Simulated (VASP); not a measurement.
# Sb (P4/mmm) in VASP: a series of runs

Runs on Sb. Level: PBEsol. Tasks: electric field gradients.

Program: VASP 6.6.1. These are calculated values, not measurements. Logs are shortened: lines on timing, memory, paths and dates and some standing lists are left out, and cuts for length are marked.

## (1) The cell of the first run

The structure is tetragonal, space group P4/mmm (No. 123). The conventional cell has a = 3.128 Å, b = 3.128 Å, c = 3.160 Å, α = 90.00°, β = 90.00°, γ = 90.00°. Within 4.1 Å of Sb (site symmetry 4/mmm) lie 6 Sb at 3.13 to 3.16 Å.

This isn't the form of Sb at room conditions, which is rhombohedral.

## (2) Electric field gradients, PBEsol (equal xx and yy strain of -1 %)

File INCAR:

```
ALGO = Normal
EDIFF = 1E-8
ENCUT = 400
GGA = PS
GGA_COMPAT = F
ISIF = 2
ISMEAR = -1
LASPH = T
LCHARG = F
LEFG = T
LREAL = F
LWAVE = F
NBANDS = 8
NELM = 120
PREC = Accurate
SIGMA = 0.08
```

File KPOINTS:

```
k-points
0
Gamma
  12 12 12
```

File POSCAR:

```
Sb
1.0
    3.1284000000      0.0000000000      0.0000000000
    0.0000000000      3.1284000000      0.0000000000
    0.0000000000      0.0000000000      3.1600000000
Sb
1
Direct
    0.0000000000      0.0000000000      0.0000000000
```

Potentials or basis: VASP PAW PBE potentials, release 64 (Sb).

Run with:

```sh
> cat potpaw_PBE.64/Sb/POTCAR > POTCAR
> mpirun -np 1 vasp_std > vasp.out
```

OUTCAR:

```text
EDIFF = 1E-8
   ENCUT = 400
   GGA = PS
   ISIF = 2
   ISMEAR = -1
   LASPH = T
   LREAL = F
   NELM = 120
   PREC = Accurate

 ion  position               nearest neighbor table
   1  0.000  0.000  0.000-

  LATTYP: Found a simple tetragonal cell.
 ALAT       =     3.1284000000
 C/A-ratio  =     1.0101010101

  Lattice vectors:

 A1 = (   3.1284000000,   0.0000000000,   0.0000000000)
 A2 = (   0.0000000000,   3.1284000000,   0.0000000000)
 A3 = (   0.0000000000,   0.0000000000,   3.1600000000)

Analysis of symmetry for initial positions (statically):
=====================================================================
 Subroutine PRICEL returns:
 Original cell was already a primitive cell.

 Routine SETGRP: Setting up the symmetry group for a
 simple tetragonal supercell.

 Subroutine GETGRP returns: Found 16 space group operations
 (whereof 16 operations were pure point group operations)
 out of a pool of 16 trial point group operations.

The static configuration has the point symmetry D_4h.

Analysis of symmetry for dynamics (positions and initial velocities):
=====================================================================
 Subroutine PRICEL returns:
 Original cell was already a primitive cell.

 Routine SETGRP: Setting up the symmetry group for a
 simple tetragonal supercell.

 Subroutine GETGRP returns: Found 16 space group operations
 (whereof 16 operations were pure point group operations)
 out of a pool of 16 trial point group operations.

The dynamic configuration has the point symmetry D_4h.

 Subroutine INISYM returns: Found 16 space group operations
 (whereof 16 operations are pure point group operations),
 and found     1 'primitive' translations

----------------------------------------------------------------------------------------

                                     Primitive cell

  volume of cell :      30.9266

  direct lattice vectors                    reciprocal lattice vectors
     3.128400000  0.000000000  0.000000000     0.319652218  0.000000000  0.000000000
     0.000000000  3.128400000  0.000000000     0.000000000  0.319652218  0.000000000
     0.000000000  0.000000000  3.160000000     0.000000000  0.000000000  0.316455696

  length of vectors
     3.128400000  3.128400000  3.160000000     0.319652218  0.319652218  0.316455696

  position of ions in fractional coordinates (direct lattice)
     0.000000000  0.000000000  0.000000000

  ion indices of the primitive-cell ions
   primitive index   ion index
                 1           1

----------------------------------------------------------------------------------------

 KPOINTS: k-points

Automatic generation of k-mesh.
 Grid dimensions read from file:
 generate k-points for:   12   12   12

 Generating k-lattice:

  Cartesian coordinates                     Fractional coordinates (reciprocal lattice)
     0.026637685  0.000000000  0.000000000     0.083333333  0.000000000  0.000000000
     0.000000000  0.026637685  0.000000000     0.000000000  0.083333333  0.000000000
     0.000000000  0.000000000  0.026371308     0.000000000  0.000000000  0.083333333

  Length of vectors
     0.026637685  0.026637685  0.026371308

  Shift w.r.t. Gamma in fractional coordinates (k-lattice)
     0.000000000  0.000000000  0.000000000

 Subroutine IBZKPT returns following result:
 ===========================================

 Found    196 irreducible k-points:

 Following reciprocal coordinates:
            Coordinates               Weight
  0.000000  0.000000  0.000000      1.000000
  0.083333  0.000000  0.000000      4.000000
  0.166667  0.000000  0.000000      4.000000
  0.250000  0.000000  0.000000      4.000000
  0.333333  0.000000  0.000000      4.000000
  0.416667  0.000000  0.000000      4.000000
[... 16 lines left out ...]
  0.333333  0.333333  0.000000      4.000000
  0.416667  0.333333  0.000000      8.000000
 [... further k-points ...]
   k-points           NKPTS =    196   k-points in BZ     NKDIM =    196   number of bands    NBANDS=      8
   number of dos      NEDOS =    301   number of ions     NIONS =      1
   total plane-waves  NPLWV =   9600
   dimension x,y,z NGX =    20 NGY =   20 NGZ =   24
   dimension x,y,z NGXF=    40 NGYF=   40 NGZF=   48
   ions per type =               1
   NGX,Y,Z   is equivalent  to a cutoff of  10.63, 10.63, 12.63 a.u.
   NGXF,Y,Z  is equivalent  to a cutoff of  21.26, 21.26, 25.25 a.u.
 SYSTEM =  unknown system
   PREC   = accura    normal or accurate (medium, high low for compatibility)
   ISTART =      0    job   : 0-new  1-cont  2-samecut
   ICHARG =      2    charge: 1-file 2-atom 10-const
   ISPIN  =      1    spin polarized calculation?
   LNONCOLLINEAR =      F non collinear calculations
   LSORBIT =      F    spin-orbit coupling
   LASPH  =      T    aspherical Exc in radial PAW
   ENCUT  =  400.0 eV  29.40 Ry    5.42 a.u.   5.10  5.10  5.15*2*pi/ulx,y,z
   NELM   =    120;   NELMIN=  2; NELMDL= -5     # of ELM steps
   EDIFF  = 0.1E-07   stopping-criterion for ELM
   LREAL  =      F    real-space projection
   EDIFFG = 0.1E-06   stopping-criterion for IOM
   NSW    =      0    number of steps for IOM
   IBRION =     -1    ionic relax: 0-MD 1-quasi-New 2-CG
   NFREE  =      0    steps in history (QN), initial steepest desc. (CG)
   ISIF   =      2    stress and relaxation
   ISYM   =      2    0-nonsym 1-usesym 2-fastsym
   POTIM  = 0.5000    time-step for ionic-motion
   TEBEG  =    0.0;   TEEND  =   0.0 temperature during run
   PSTRESS=    0.0 pullay stress
   NELECT =       5.0000    total number of electrons
   NUPDOWN=      -1.0000    fix difference up-down
   EMIN   =  10.00;   EMAX   =-10.00  energy-range for DOS
   EFERMI =   0.00;   METHOD = LEGACY
   ISMEAR =    -1;   SIGMA  =   0.08  broadening in eV -4-tet -1-fermi 0-gaus
   EFERMI_NEDOS =   21; number of points for ismear=-14 and -15
   IALGO  =     38    algorithm
   IMIX   =      4    mixing-type and parameters
     AMIX     =   0.40;   BMIX     =  1.00
     AMIX_MAG =   1.60;   BMIX_MAG =  1.00
  volume/ion in A,a.u.               =      30.93       208.70
  Fermi-wavevector in a.u.,A,eV,Ry     =   0.891841  1.685336 10.821816  0.795381
  Thomas-Fermi vector in A             =   2.013714
   LORBIT       =      0    0 simple, 1 ext, 2 COOP (PROOUT), +10 PAW based schemes
   GGA     = PS    functional components
   LHFCALC =     F    Hartree Fock is set to
   AEXX    =    0.0000 exact exchange contribution
   IVDW    =     0    specifies the selected vdW correction
   LEPSILON=     F    determine dielectric tensor
   LRPA    =     F    only Hartree local field effects (RPA)
 non-spin polarized calculation
  energy-cutoff  :      400.00
  volume of cell :       30.93
 maximum number of plane-waves:       587
   NGX = 11   NGY = 11   NGZ = 11

 number of electron       5.0000000 magnetization

 Free energy of the ion-electron system (eV)
  ---------------------------------------------------
  ext. energy  EPLUGINS =         0.00000000
  ---------------------------------------------------
  free energy    TOTEN  =        -4.49948927 eV

  energy without entropy =       -4.48420676  energy(sigma->0) =       -4.49184802

 E-fermi :   6.6072     XC(G=0):  -9.6029

 val. band max:        6.5767976673   @ k =   0.2500   0.0833   0.4167
 cond. band min:       6.6291307309   @ k =   0.1667   0.0000   0.0000
 fundamental gap:      0.0523330637
 Fermi energy:         6.6071628040

 k-point     1 :       0.0000    0.0000    0.0000
  band No.  band energies     occupation
      1      -5.5885      2.00000
      2       9.5300      0.00000
      3       9.8004      0.00000
      4       9.8004      0.00000
      5      13.3746      0.00000
      6      13.5170      0.00000
      7      14.4749      0.00000
      8      24.0208      0.00000

 k-point     2 :       0.0833    0.0000    0.0000
  band No.  band energies     occupation
      1      -5.4904      2.00000
      2       8.6235      0.00000
      3       9.6257      0.00000
      4       9.8964      0.00000
      5      13.4764      0.00000
      6      14.0156      0.00000
      7      15.3525      0.00000
      8      23.0815      0.00000
[... 221 lines left out ...]
 k-point    23 :       0.3333    0.3333    0.0000
  band No.  band energies     occupation
      1      -2.6699      2.00000
      2       4.1412      2.00000
      3       4.5178      2.00000
      4      11.7641      0.00000
      5      12.1380      0.00000
      6      16.3878      0.00000
      7      19.9322      0.00000
      8      20.1960      0.00000

 k-point    24 :       0.4167    0.3333    0.0000
  band No.  band energies     occupation
      1      -2.0551      2.00000
      2       3.0169      2.00000
      3       4.8482      2.00000
      4      10.6865      0.00000
      5      12.5814      0.00000
      6      17.0979      0.00000
      7      19.1966      0.00000
      8      19.4478      0.00000

 [... further k-points ...]

------------------------ aborting loop because EDIFF is reached ----------------------------------------

  FORCE on cell =-STRESS in cart. coord.  units (eV):
  Direction    XX          YY          ZZ          XY          YZ          ZX
  --------------------------------------------------------------------------------------
  -------------------------------------------------------------------------------------
  Total       -0.6943545     -0.6943545     -0.7900009      0.0000000      0.0000000      0.0000000
  in kB      -35.9716392    -35.9716392    -40.9266829      0.0000000      0.0000000      0.0000000
  external PRESSURE =     -37.6233204 kB  Pullay stress =       0.0000000 kB

 VOLUME and BASIS-vectors are now :
 -----------------------------------------------------------------------------
  energy-cutoff  :      400.00
  volume of cell :       30.93
      direct lattice vectors                 reciprocal lattice vectors
     3.128400000  0.000000000  0.000000000     0.319652218  0.000000000  0.000000000
     0.000000000  3.128400000  0.000000000     0.000000000  0.319652218  0.000000000
     0.000000000  0.000000000  3.160000000     0.000000000  0.000000000  0.316455696

 POSITION                                       TOTAL-FORCE (eV/Angst)
 -----------------------------------------------------------------------------------
      0.00000      0.00000      0.00000         0.000000      0.000000      0.000000
 -----------------------------------------------------------------------------------
    total drift:                               -0.000000     -0.000000      0.000000

  FREE ENERGIE OF THE ION-ELECTRON SYSTEM (eV)
  ---------------------------------------------------
  free  energy   TOTEN  =        -4.4994892693 eV

  energy  without entropy=       -4.4842067647  energy(sigma->0) =       -4.49184802

 Electric field gradients (V/A^2)
---------------------------------------------------------------------
 ion       V_xx      V_yy      V_zz      V_xy      V_xz      V_yz
---------------------------------------------------------------------
   1       1.673     1.673    -3.345     0.000     0.000    -0.000
---------------------------------------------------------------------

 Electric field gradients after diagonalization (V/A^2)
 (convention: |V_zz| > |V_xx| > |V_yy|)
----------------------------------------------------------------------
 ion       V_xx      V_yy      V_zz     asymmetry (V_yy - V_xx)/ V_zz
----------------------------------------------------------------------
   1       1.673     1.673    -3.345       0.000
----------------------------------------------------------------------

           NMR quadrupolar parameters

 Cq : quadrupolar parameter    Cq=e*Q*V_zz/h
 eta: asymmetry parameters     (V_yy - V_xx)/ V_zz
 Q  : nuclear electric quadrupole moment in mb (millibarn)
----------------------------------------------------------------------
 ion       Cq(MHz)       eta       Q (mb)
----------------------------------------------------------------------
   1      -0.008       0.000       1.000
----------------------------------------------------------------------
```

Wall time 19 s (1 thread of Intel Xeon 8481C, shared host); peak memory 0.15 GiB.

What came out:

```
Free energy                             : -4.4995 eV
Pressure                                : -3.8 GPa
Band gap on the k mesh                  : zero (an odd number of electrons rules out a gap without spin polarisation)
Largest electric field gradient by atom : Sb -3.3 V/Å²
```

Levels at points of the mesh, in eV from the Fermi level:
| k point | band 1 | band 2 | band 3 | band 4 | band 5 | band 6 |
| --- | --- | --- | --- | --- | --- | --- |
| (0.00, 0.00, 0.00) | -12.20 | 2.92 | 3.19 | 3.19 | 6.77 | 6.91 |
| (0.50, 0.00, 0.00) | -9.86 | -5.43 | 4.85 | 5.12 | 8.89 | 10.29 |
| (0.50, 0.50, 0.00) | -7.39 | -3.43 | -3.43 | 2.20 | 6.78 | 12.48 |
| (0.00, 0.00, 0.50) | -9.98 | -5.40 | 5.02 | 5.02 | 8.89 | 10.45 |
| (0.50, 0.00, 0.50) | -7.53 | -3.52 | -3.39 | 2.18 | 6.96 | 12.57 |
| (0.50, 0.50, 0.50) | -4.82 | -1.65 | -1.65 | -1.50 | 4.74 | 4.82 |

Electric field gradients, principal values (V/Å²):
| atom | least | middle | greatest (by size) |
| --- | --- | --- | --- |
| 1 Sb | 1.673 | 1.673 | -3.345 |

Caveat: the cell differs from its parent crystal (equal xx and yy strain of -1 %); the cell stands under tension; without QUAD_EFG the Cq values of the log hold for a quadrupole moment of 1 mb, not for the nuclei; the PAW data sets were made with another functional, which shifts forces and pressure a little; spin-orbit coupling is left out, which moves the levels of the heavy elements; an odd number of electrons without spin polarisation forces a metal; a magnetic or distorted state may lie lower.

(Continued in part 2 of 2.)

The gap in the log of VASP goes by the Fermi energy; the results here count the filled bands.